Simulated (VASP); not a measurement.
# HgTe: single point with PBE0

The system is HgTe.

```
Hg Te
1.0
     0.00000    3.21450    3.21450
     3.21450    0.00000    3.21450
     3.21450    3.21450    0.00000
Hg Te
1 1
Cartesian
  0.0000 0.0000 0.0000
  4.8217 4.8217 4.8217
```

- Program: VASP 6.6.1
- Task: single point
- Functional: PBE0
- Potentials or basis: VASP PAW PBE potentials, release 64 (Hg, Te)
- Cutoff: 520 eV
- k mesh: 6 × 6 × 6
- Occupations: fermi-dirac, width 0.05 eV
- Spin: no spin polarisation

The pressure is 2.8 GPa. The band gap on the k mesh is 0.54 eV.

Levels at points of the mesh, in eV from the valence-band top:
```csv
k point,band 7,band 8,band 9,band 10,band 11,band 12
"(0.00, 0.00, 0.00)",0.00,0.00,0.00,0.54,5.62,5.62
"(0.50, 0.00, 0.00)",-6.13,-1.14,-1.14,1.99,6.48,6.48
"(0.50, 0.50, 0.00)",-6.06,-2.60,-2.60,3.24,3.67,10.02
```

Run time: 2.6 h on 1 thread of Intel(R) Xeon(R) Platinum 8259CL CPU @ 2.50GHz (Skylake/Cascade Lake) (shared host), peak memory 0.24 GiB.

Caveat: the PAW data sets were made with another functional, which shifts forces and pressure a little; spin-orbit coupling is left out, which moves the levels of the heavy elements.
